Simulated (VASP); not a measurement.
# InP in VASP: single point with PBE+D3(BJ)

Aim: the single point of InP with PBE+D3(BJ).

Everything below comes from runs of VASP 6.6.1. Logs are shortened: lines on timing, memory, paths and dates and some standing lists are left out, and cuts for length are marked.

## (1) The cell of the first run

The cell holds a slab with vacuum, 2 atoms: a = 4.202 Å, b = 4.202 Å, c = 17.504 Å, α = 90.00°, β = 90.00°, γ = 120.00°.

## (2) Single point, PBE+D3(BJ)

The input, INCAR:

```
PREC = Accurate
ENCUT = 400
EDIFF = 1E-6
ISMEAR = 0
SIGMA = 0.05
LREAL = F
LASPH = T
NELM = 120
ALGO = Normal
ISIF = 2
LWAVE = F
LCHARG = F
LDIPOL = T
IDIPOL = 3
DIPOL = 0.5 0.5 0.243
GGA = PE
IVDW = 12
NBANDS = 16
GGA_COMPAT = F
NELMDL = -8
```

The input, KPOINTS:

```
Automatic mesh
0
Gamma
  9 9 1
```

The input, POSCAR:

```
InP
1.0
    4.2024829624      0.0000000000      0.0000000000
   -2.1012414812      3.6394570044      0.0000000000
    0.0000000000      0.0000000000     17.5040255711
In P
1 1
Direct
    0.3333333333      0.6666666667      0.2573136992
    0.6666666667      0.3333333333      0.2285188618
```

Potentials or basis: VASP PAW PBE potentials, release 64 (In_d, P).

The run is started by

```sh
> cat potpaw_PBE.64/In_d/POTCAR potpaw_PBE.64/P/POTCAR > POTCAR
> mpirun -np 1 vasp_std > vasp.out
```

OUTCAR:

```text
PREC = Accurate
   ENCUT = 400
   EDIFF = 1E-6
   ISMEAR = 0
   LREAL = F
   LASPH = T
   NELM = 120
   ISIF = 2
   GGA = PE
   IVDW = 12
   NELMDL = -8
 IVDW          = 12

 ion  position               nearest neighbor table
   1  0.333  0.667  0.257-   2 2.48   2 2.48   2 2.48
   2  0.667  0.333  0.229-   1 2.48   1 2.48   1 2.48

  LATTYP: Found a hexagonal cell.
 ALAT       =     4.2024829624
 C/A-ratio  =     4.1651627687

  Lattice vectors:

 A1 = (   4.2024829624,   0.0000000000,   0.0000000000)
 A2 = (  -2.1012414812,   3.6394570044,   0.0000000000)
 A3 = (   0.0000000000,   0.0000000000,  17.5040255711)

Analysis of symmetry for initial positions (statically):
=====================================================================
 Subroutine PRICEL returns:
 Original cell was already a primitive cell.

 Routine SETGRP: Setting up the symmetry group for a
 hexagonal supercell.

 Subroutine GETGRP returns: Found  6 space group operations
 (whereof  6 operations were pure point group operations)
 out of a pool of 24 trial point group operations.

The static configuration has the point symmetry C_3v.

Analysis of symmetry for dynamics (positions and initial velocities):
=====================================================================
 Subroutine PRICEL returns:
 Original cell was already a primitive cell.

 Routine SETGRP: Setting up the symmetry group for a
 hexagonal supercell.

 Subroutine GETGRP returns: Found  6 space group operations
 (whereof  6 operations were pure point group operations)
 out of a pool of 24 trial point group operations.

The dynamic configuration has the point symmetry C_3v.

 Subroutine INISYM returns: Found  6 space group operations
 (whereof  6 operations are pure point group operations),
 and found     1 'primitive' translations

----------------------------------------------------------------------------------------

                                     Primitive cell

  volume of cell :     267.7198

  direct lattice vectors                    reciprocal lattice vectors
     4.202482962  0.000000000  0.000000000     0.237954564  0.137383131  0.000000000
    -2.101241481  3.639457004  0.000000000     0.000000000  0.274766263  0.000000000
     0.000000000  0.000000000 17.504025571     0.000000000  0.000000000  0.057129715

  length of vectors
     4.202482962  4.202482962 17.504025571     0.274766263  0.274766263  0.057129715

  position of ions in fractional coordinates (direct lattice)
     0.333333333  0.666666667  0.257313699
     0.666666667  0.333333333  0.228518862

  ion indices of the primitive-cell ions
   primitive index   ion index
                 1           1
                 2           2

----------------------------------------------------------------------------------------

 KPOINTS: Automatic mesh

Automatic generation of k-mesh.
 Grid dimensions read from file:
 generate k-points for:    9    9    1

 Generating k-lattice:

  Cartesian coordinates                     Fractional coordinates (reciprocal lattice)
     0.026439396  0.015264792  0.000000000     0.111111111  0.000000000  0.000000000
     0.000000000  0.030529585  0.000000000     0.000000000  0.111111111  0.000000000
     0.000000000  0.000000000  0.057129715     0.000000000  0.000000000  1.000000000

  Length of vectors
     0.030529585  0.030529585  0.057129715

  Shift w.r.t. Gamma in fractional coordinates (k-lattice)
     0.000000000  0.000000000  0.000000000

 Subroutine IBZKPT returns following result:
 ===========================================

 Found     12 irreducible k-points:

 Following reciprocal coordinates:
            Coordinates               Weight
  0.000000  0.000000  0.000000      1.000000
  0.111111 -0.000000  0.000000      6.000000
  0.222222  0.000000  0.000000      6.000000
  0.333333  0.000000  0.000000      6.000000
  0.444444  0.000000  0.000000      6.000000
  0.111111  0.111111  0.000000      6.000000
  0.222222  0.111111  0.000000     12.000000
  0.333333  0.111111  0.000000     12.000000
  0.444444  0.111111  0.000000      6.000000
  0.222222  0.222222  0.000000      6.000000
  0.333333  0.222222  0.000000     12.000000
  0.333333  0.333333  0.000000      2.000000
   k-points           NKPTS =     12   k-points in BZ     NKDIM =     12   number of bands    NBANDS=     16
   number of dos      NEDOS =    301   number of ions     NIONS =      2
   total plane-waves  NPLWV =  94080
   dimension x,y,z NGX =    28 NGY =   28 NGZ =  120
   dimension x,y,z NGXF=    56 NGYF=   56 NGZF=  240
   ions per type =               1   1
   NGX,Y,Z   is equivalent  to a cutoff of  11.08, 11.08, 11.40 a.u.
   NGXF,Y,Z  is equivalent  to a cutoff of  22.15, 22.15, 22.79 a.u.
 SYSTEM =  unknown system
   PREC   = accura    normal or accurate (medium, high low for compatibility)
   ISTART =      0    job   : 0-new  1-cont  2-samecut
   ICHARG =      2    charge: 1-file 2-atom 10-const
   ISPIN  =      1    spin polarized calculation?
   LNONCOLLINEAR =      F non collinear calculations
   LSORBIT =      F    spin-orbit coupling
   LASPH  =      T    aspherical Exc in radial PAW
   ENCUT  =  400.0 eV  29.40 Ry    5.42 a.u.   6.85  6.85 28.54*2*pi/ulx,y,z
   NELM   =    120;   NELMIN=  2; NELMDL= -8     # of ELM steps
   EDIFF  = 0.1E-05   stopping-criterion for ELM
   LREAL  =      F    real-space projection
   EDIFFG = 0.1E-04   stopping-criterion for IOM
   NSW    =      0    number of steps for IOM
   IBRION =     -1    ionic relax: 0-MD 1-quasi-New 2-CG
   NFREE  =      0    steps in history (QN), initial steepest desc. (CG)
   ISIF   =      2    stress and relaxation
   ISYM   =      2    0-nonsym 1-usesym 2-fastsym
   POTIM  = 0.5000    time-step for ionic-motion
   TEBEG  =    0.0;   TEEND  =   0.0 temperature during run
   PSTRESS=    0.0 pullay stress
   NELECT =      18.0000    total number of electrons
   NUPDOWN=      -1.0000    fix difference up-down
   EMIN   =  10.00;   EMAX   =-10.00  energy-range for DOS
   EFERMI =   0.00;   METHOD = LEGACY
   ISMEAR =     0;   SIGMA  =   0.05  broadening in eV -4-tet -1-fermi 0-gaus
   EFERMI_NEDOS =   21; number of points for ismear=-14 and -15
   IALGO  =     38    algorithm
   IMIX   =      4    mixing-type and parameters
     AMIX     =   0.40;   BMIX     =  1.00
     AMIX_MAG =   1.60;   BMIX_MAG =  1.00
  volume/ion in A,a.u.               =     133.86       903.33
  Fermi-wavevector in a.u.,A,eV,Ry     =   0.665690  1.257972  6.029333  0.443143
  Thomas-Fermi vector in A             =   1.739763
   LORBIT       =      0    0 simple, 1 ext, 2 COOP (PROOUT), +10 PAW based schemes
   GGA     = PE    functional components
   LHFCALC =     F    Hartree Fock is set to
   AEXX    =    0.0000 exact exchange contribution
   IVDW    =    12    specifies the selected vdW correction
   LEPSILON=     F    determine dielectric tensor
   LRPA    =     F    only Hartree local field effects (RPA)
 non-spin polarized calculation
 Gauss-broadening in eV      SIGMA  =   0.05
  energy-cutoff  :      400.00
  volume of cell :      267.72
 maximum number of plane-waves:      4886
 NGX is ok and might be reduce to    28
   NGX = 13   NGY = 13   NGZ = 57

 number of electron      18.0000001 magnetization

 dipolmoment           0.000000      0.000000     -0.086315 electrons x Angstroem

 Free energy of the ion-electron system (eV)
  ---------------------------------------------------
  ext. energy  EPLUGINS =         0.00000000
  ---------------------------------------------------
  free energy    TOTEN  =        -7.54279093 eV

  energy without entropy =       -7.54279093  energy(sigma->0) =       -7.54279093

 E-fermi :  -3.0066     XC(G=0):  -2.4733

 val. band max:       -3.2876268195   @ k =   0.3333   0.3333   0.0000
 cond. band min:      -2.1314874030   @ k =   0.0000   0.0000   0.0000
 fundamental gap:      1.1561394166
 Fermi energy:        -3.0065952728

 k-point     1 :       0.0000    0.0000    0.0000
  band No.  band energies     occupation
      1     -17.3681      2.00000
      2     -17.2278      2.00000
      3     -17.2278      2.00000
      4     -17.1288      2.00000
      5     -17.1288      2.00000
      6     -13.3646      2.00000
[... 8 lines left out ...]
     15       1.9556      0.00000
     16       2.8845      0.00000

 k-point     2 :       0.1111   -0.0000    0.0000
  band No.  band energies     occupation
      1     -17.3633      2.00000
      2     -17.2316      2.00000
      3     -17.2217      2.00000
      4     -17.1314      2.00000
      5     -17.1262      2.00000
      6     -13.2593      2.00000
[... 8 lines left out ...]
     15       2.1220      0.00000
     16       2.8588      0.00000

 k-point     3 :       0.2222    0.0000    0.0000
  band No.  band energies     occupation
      1     -17.3560      2.00000
      2     -17.2371      2.00000
      3     -17.2085      2.00000
      4     -17.1376      2.00000
      5     -17.1172      2.00000
      6     -12.9568      2.00000
[... 8 lines left out ...]
     15       2.9606      0.00000
     16       3.1178      0.00000

 k-point     4 :       0.3333    0.0000    0.0000
  band No.  band energies     occupation
      1     -17.3571      2.00000
      2     -17.2354      2.00000
      3     -17.1979      2.00000
      4     -17.1438      2.00000
      5     -17.1022      2.00000
      6     -12.5176      2.00000
[... 8 lines left out ...]
     15       3.8426      0.00000
     16       4.2164      0.00000
[... 96 lines left out ...]
 k-point    10 :       0.2222    0.2222    0.0000
  band No.  band energies     occupation
      1     -17.3455      2.00000
      2     -17.2408      2.00000
      3     -17.1975      2.00000
      4     -17.1429      2.00000
      5     -17.1023      2.00000
      6     -12.2836      2.00000
[... 8 lines left out ...]
     15       3.6183      0.00000
     16       3.9007      0.00000

 k-point    11 :       0.3333    0.2222    0.0000
  band No.  band energies     occupation
      1     -17.3419      2.00000
      2     -17.2380      2.00000
      3     -17.1977      2.00000
      4     -17.1427      2.00000
      5     -17.0997      2.00000
      6     -11.9488      2.00000
[... 8 lines left out ...]
     15       4.3076      0.00000
     16       4.5878      0.00000

 k-point    12 :       0.3333    0.3333    0.0000
  band No.  band energies     occupation
      1     -17.3347      2.00000
      2     -17.2396      2.00000
      3     -17.1993      2.00000
      4     -17.1405      2.00000
      5     -17.1035      2.00000
      6     -11.8185      2.00000
[... 8 lines left out ...]
     15       4.5127      0.00000
     16       4.7113      0.00000

------------------------ aborting loop because EDIFF is reached ----------------------------------------

 vacuum level on the upper side and lower side of the slab       (xc-potential included)        -0.502         0.483

 Edisp (eV)   -0.25948

 E8    (eV) :    -0.1224

  FORCE on cell =-STRESS in cart. coord.  units (eV):
  Direction    XX          YY          ZZ          XY          YZ          ZX
  --------------------------------------------------------------------------------------
  -------------------------------------------------------------------------------------
  Total      -0.03560    -0.03560    -0.01862     0.00000     0.00000     0.00000
  in kB      -0.21303    -0.21303    -0.11140     0.00000     0.00000     0.00000
  external pressure =       -0.18 kB  Pullay stress =        0.00 kB

 VOLUME and BASIS-vectors are now :
 -----------------------------------------------------------------------------
  energy-cutoff  :      400.00
  volume of cell :      267.72
      direct lattice vectors                 reciprocal lattice vectors
     4.202482962  0.000000000  0.000000000     0.237954564  0.137383131  0.000000000
    -2.101241481  3.639457004  0.000000000     0.000000000  0.274766263  0.000000000
     0.000000000  0.000000000 17.504025571     0.000000000  0.000000000  0.057129715

 POSITION                                       TOTAL-FORCE (eV/Angst)
 -----------------------------------------------------------------------------------
     -0.00000      2.42630      4.50403         0.000000      0.000000     -0.002041
      2.10124      1.21315      4.00000        -0.000000     -0.000000      0.002041
 -----------------------------------------------------------------------------------
    total drift:                                0.000001     -0.000001     -0.001805

  FREE ENERGIE OF THE ION-ELECTRON SYSTEM (eV)
  ---------------------------------------------------
  free  energy   TOTEN  =        -7.8022728396 eV

  energy  without entropy=       -7.8022728396  energy(sigma->0) =       -7.80227284

 vacuum level on the upper side and lower side of the slab         1.350         2.370
```

It took 64 s on 1 thread of Intel Xeon 8481C, shared host; peak memory 0.3 GiB.

What came out:

```
Free energy                : -7.8023 eV
Band gap on the k mesh     : 1.16 eV (least direct gap 1.32 eV)
Dispersion energy per atom : -0.130 eV
```

Forces on the atoms (eV/Å):
```
In   0.000  0.000 -0.002
P    0.000  0.000  0.002
```

Caveat: spin-orbit coupling is left out, which moves the levels of the heavy elements.
